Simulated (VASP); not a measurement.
# Cs2SnI6 (Fm-3m) in VASP: further runs

The runs below take Cs2SnI6 through single point, relaxation of cell and atoms, with LDA.

Everything below comes from runs of VASP 6.6.1. Logs are shortened: lines on timing, memory, paths and dates and some standing lists are left out, and cuts for length are marked.

### 1 The cell of the first run

Symmetry: Fm-3m, No. 225, cubic system. The conventional cell has a = 11.288 Å, b = 11.288 Å, c = 11.288 Å, α = 90.00°, β = 90.00°, γ = 90.00°. Within 5.2 Å of Cs (site symmetry -43m) lie 12 I at 3.99 Å and 4 Sn at 4.89 Å. Sn (site symmetry m-3m) has 6 I at 2.85 Å within 3.8 Å. I (site symmetry 4mm) has 1 Sn at 2.85 Å within 3.8 Å.

### 2 Single point, LDA

Contents of INCAR:

```
SYSTEM = Cs2SnI6
ALGO     = Normal         ! electronic algorithm
EDIFF    = 1E-6           ! SCF threshold, eV
ENCUT    = 500            ! plane-wave cutoff, eV
GGA      = CA             ! functional
GGA_COMPAT= .FALSE.      
ISIF     = 2              ! what is computed and relaxed
ISMEAR   = 0              ! smearing method
LASPH    = .TRUE.         ! aspherical terms in the spheres
LCHARG   = .FALSE.        ! write CHGCAR
LREAL    = .FALSE.        ! projectors in reciprocal space
LWAVE    = .FALSE.        ! write WAVECAR
NBANDS   = 47             ! bands
NELM     = 120            ! most SCF steps
PREC     = Accurate       ! precision mode
SIGMA    = 0.01           ! smearing width, eV
```

Contents of KPOINTS:

```
k-points
0
G
  6 6 6
  0 0 0
```

Contents of POSCAR:

```
Cs2SnI6
1.0
    0.0000000000      5.6438865515      5.6438865515
    5.6438865515      0.0000000000      5.6438865515
    5.6438865515      5.6438865515      0.0000000000
Cs Sn I
2 1 6
Direct
    0.2500000000      0.2500000000      0.2500000000
    0.7500000000      0.7500000000      0.7500000000
    0.0000000000      0.0000000000      0.0000000000
    0.7478320783      0.2521679217      0.2521679217
    0.2521679217      0.7478320783      0.2521679217
    0.2521679217      0.7478320783      0.7478320783
    0.7478320783      0.2521679217      0.7478320783
    0.2521679217      0.2521679217      0.7478320783
    0.7478320783      0.7478320783      0.2521679217
```

Potentials or basis: VASP PAW LDA potentials, release 64 (Cs_sv, Sn_d, I).

On the command line:

```bash
> cat potpaw_LDA.64/Cs_sv/POTCAR potpaw_LDA.64/Sn_d/POTCAR potpaw_LDA.64/I/POTCAR > POTCAR
> mpirun -np 1 vasp_std > vasp.out
```

OUTCAR:

```text
SYSTEM = Cs2SnI6
   EDIFF = 1E-6
   ENCUT = 500
   GGA = CA
   ISIF = 2
   ISMEAR = 0
   LASPH = .TRUE.
   LREAL = .FALSE.
   NELM = 120
   PREC = Accurate

 ion  position               nearest neighbor table
   1  0.250  0.250  0.250-
   2  0.750  0.750  0.750-
   3  0.000  0.000  0.000-   4 2.85   5 2.85   6 2.85   7 2.85   8 2.85   9 2.85
   4  0.748  0.252  0.252-   3 2.85
   5  0.252  0.748  0.252-   3 2.85
   6  0.252  0.748  0.748-   3 2.85
   7  0.748  0.252  0.748-   3 2.85
   8  0.252  0.252  0.748-   3 2.85
   9  0.748  0.748  0.252-   3 2.85

  LATTYP: Found a face centered cubic cell.
 ALAT       =    11.2877731030

  Lattice vectors:

 A1 = (   0.0000000000,   5.6438865515,   5.6438865515)
 A2 = (   5.6438865515,   0.0000000000,   5.6438865515)
 A3 = (   5.6438865515,   5.6438865515,   0.0000000000)

Analysis of symmetry for initial positions (statically):
=====================================================================
 Subroutine PRICEL returns:
 Original cell was already a primitive cell.

 Routine SETGRP: Setting up the symmetry group for a
 face centered cubic supercell.

 Subroutine GETGRP returns: Found 48 space group operations
 (whereof 48 operations were pure point group operations)
 out of a pool of 48 trial point group operations.

The static configuration has the point symmetry O_h .

Analysis of symmetry for dynamics (positions and initial velocities):
=====================================================================
 Subroutine PRICEL returns:
 Original cell was already a primitive cell.

 Routine SETGRP: Setting up the symmetry group for a
 face centered cubic supercell.

 Subroutine GETGRP returns: Found 48 space group operations
 (whereof 48 operations were pure point group operations)
 out of a pool of 48 trial point group operations.

The dynamic configuration has the point symmetry O_h .

 Subroutine INISYM returns: Found 48 space group operations
 (whereof 48 operations are pure point group operations),
 and found     1 'primitive' translations

----------------------------------------------------------------------------------------

                                     Primitive cell

  volume of cell :     359.5546

  direct lattice vectors                    reciprocal lattice vectors
[... 91 lines left out ...]
   NELM   =    120;   NELMIN=  2; NELMDL= -5     # of ELM steps
   EDIFF  = 0.1E-05   stopping-criterion for ELM
   LREAL  =      F    real-space projection
[... 7 lines left out ...]
   TEBEG  =    0.0;   TEEND  =   0.0 temperature during run
   PSTRESS=    0.0 pullay stress
   NELECT =      74.0000    total number of electrons
   NUPDOWN=      -1.0000    fix difference up-down
   EMIN   =  10.00;   EMAX   =-10.00  energy-range for DOS
   EFERMI =   0.00;   METHOD = LEGACY
   ISMEAR =     0;   SIGMA  =   0.01  broadening in eV -4-tet -1-fermi 0-gaus
   EFERMI_NEDOS =   21; number of points for ismear=-14 and -15
   IALGO  =     38    algorithm
   IMIX   =      4    mixing-type and parameters
     AMIX     =   0.40;   BMIX     =  1.00
     AMIX_MAG =   1.60;   BMIX_MAG =  1.00
  volume/ion in A,a.u.               =      39.95       269.60
  Fermi-wavevector in a.u.,A,eV,Ry     =   0.966564  1.826540 12.711179  0.934245
  Thomas-Fermi vector in A             =   2.096376
   LORBIT       =      0    0 simple, 1 ext, 2 COOP (PROOUT), +10 PAW based schemes
   GGA     = CA    functional components
   LHFCALC =     F    Hartree Fock is set to
   AEXX    =    0.0000 exact exchange contribution
   IVDW    =     0    specifies the selected vdW correction
   LEPSILON=     F    determine dielectric tensor
   LRPA    =     F    only Hartree local field effects (RPA)
 non-spin polarized calculation
 Gauss-broadening in eV      SIGMA  =   0.01
  energy-cutoff  :      500.00
  volume of cell :      359.55
 maximum number of plane-waves:      9185
 NGX is ok and might be reduce to    60

 number of electron      74.0000005 magnetization

 Free energy of the ion-electron system (eV)
  ---------------------------------------------------
  ext. energy  EPLUGINS =         0.00000000
  ---------------------------------------------------
  free energy    TOTEN  =       -26.89236895 eV

  energy without entropy =      -26.89228321  energy(sigma->0) =      -26.89232608

 E-fermi :   2.6036     XC(G=0):  -8.6887

 val. band max:        2.5997950835   @ k =   0.0000   0.0000   0.0000
 cond. band min:       2.7099375088   @ k =   0.1667   0.0000   0.0000
 fundamental gap:      0.1101424254
 Fermi energy:         2.6035797520

 k-point     1 :       0.0000    0.0000    0.0000
  band No.  band energies     occupation
      1     -18.8567      2.00000
      2     -18.8567      2.00000
      3     -18.7930      2.00000
      4     -18.7930      2.00000
      5     -18.7930      2.00000
      6     -17.7756      2.00000
[... 789 lines left out ...]
     46       8.6496      0.00000
     47       8.6949      0.00000

------------------------ aborting loop because EDIFF is reached ----------------------------------------

  FORCE on cell =-STRESS in cart. coord.  units (eV):
  Direction    XX          YY          ZZ          XY          YZ          ZX
  --------------------------------------------------------------------------------------
  -------------------------------------------------------------------------------------
  Total        0.0740466      0.0740466      0.0740466     -0.0000000     -0.0000000      0.0000000
  in kB        0.3299519      0.3299519      0.3299519     -0.0000000     -0.0000000      0.0000000
  external PRESSURE =       0.3299519 kB  Pullay stress =       0.0000000 kB

 VOLUME and BASIS-vectors are now :
 -----------------------------------------------------------------------------
  energy-cutoff  :      500.00
  volume of cell :      359.55
      direct lattice vectors                 reciprocal lattice vectors
     0.000000000  5.643886551  5.643886551    -0.088591433  0.088591433  0.088591433
     5.643886551  0.000000000  5.643886551     0.088591433 -0.088591433  0.088591433
     5.643886551  5.643886551  0.000000000     0.088591433  0.088591433 -0.088591433

 POSITION                                       TOTAL-FORCE (eV/Angst)
 -----------------------------------------------------------------------------------
      2.82194      2.82194      2.82194        -0.000000     -0.000000     -0.000000
      8.46583      8.46583      8.46583        -0.000000     -0.000000     -0.000000
      0.00000      0.00000      0.00000        -0.000000     -0.000000     -0.000000
      2.84641      5.64389      5.64389         0.007532     -0.000000     -0.000000
      5.64389      2.84641      5.64389        -0.000000      0.007532     -0.000000
      8.44136      5.64389      5.64389        -0.007532     -0.000000     -0.000000
      5.64389      8.44136      5.64389        -0.000000     -0.007532     -0.000000
      5.64389      5.64389      2.84641        -0.000000     -0.000000      0.007532
      5.64389      5.64389      8.44136        -0.000000     -0.000000     -0.007532
 -----------------------------------------------------------------------------------
    total drift:                               -0.000000      0.000000     -0.000000

  FREE ENERGIE OF THE ION-ELECTRON SYSTEM (eV)
  ---------------------------------------------------
  free  energy   TOTEN  =       -26.8923689543 eV

  energy  without entropy=      -26.8922832137  energy(sigma->0) =      -26.89232608
```

OSZICAR:

```text
N       E                     dE             d eps       ncg     rms          rms(c)
DAV:   1     0.567606524821E+03    0.56761E+03   -0.28773E+04  1504   0.135E+03
DAV:   2     0.435759965070E+02   -0.52403E+03   -0.50673E+03  1791   0.270E+02
DAV:   3    -0.245154765539E+02   -0.68091E+02   -0.67527E+02  1733   0.115E+02
DAV:   4    -0.273237560538E+02   -0.28083E+01   -0.28017E+01  1881   0.276E+01
DAV:   5    -0.274176131162E+02   -0.93857E-01   -0.93808E-01  2169   0.483E+00    0.806E+00
DAV:   6    -0.269784859438E+02    0.43913E+00   -0.58813E-01  2013   0.529E+00    0.551E+00
DAV:   7    -0.268962885524E+02    0.82197E-01   -0.44082E-01  2122   0.265E+00    0.102E+00
DAV:   8    -0.268925421949E+02    0.37464E-02   -0.36665E-02  2029   0.114E+00    0.532E-01
DAV:   9    -0.268923638314E+02    0.17836E-03   -0.32099E-03  1881   0.226E-01    0.103E-01
DAV:  10    -0.268923590945E+02    0.47369E-05   -0.20562E-04  1979   0.629E-02    0.547E-02
DAV:  11    -0.268923686255E+02   -0.95310E-05   -0.30828E-05  2010   0.238E-02    0.107E-02
DAV:  12    -0.268923689543E+02   -0.32877E-06   -0.29989E-06  1641   0.796E-03
   1 F= -.26892369E+02 E0= -.26892326E+02  d E =-.857405E-04
```

stdout:

```text
POSCAR found type information on POSCAR CsSnI
 POSCAR found :  3 types and       9 ions
 scaLAPACK will be used
 LDA part: xc-table for (Slater(with rela. corr.)+CA(PZ))
 , standard interpolation
 POSCAR, INCAR and KPOINTS ok, starting setup
 FFT: planning ... GRIDC
 FFT: planning ... GRID_SOFT
 FFT: planning ... GRID
 WAVECAR not read
 entering main loop
```

Run time: 3.9 min. Hardware: 1 thread of Oxide Virtual Turin-like, shared host; peak memory 0.48 GiB.

What came out:

```yaml
Free_energy: -26.8924 eV
Pressure: 0.0 GPa
Largest_force: 0.008 eV/Å
Band_gap_on_the_k_mesh: zero (filled and empty bands touch)
```

Forces in eV/Å, atoms in the order of the input:
```
Cs   0.000  0.000  0.000
Cs   0.000  0.000  0.000
Sn   0.000  0.000  0.000
I    0.008  0.000  0.000
I    0.000  0.008  0.000
I   -0.008  0.000  0.000
I    0.000 -0.008  0.000
I    0.000  0.000  0.008
I    0.000  0.000 -0.008
```

Caveat: semilocal functionals underestimate gaps, and a narrow one can read as zero; spin-orbit coupling is left out, which moves the levels of the heavy elements.

(Continued in part 2 of 2.)

The gap in the log of VASP goes by the Fermi energy; the results here count the filled bands.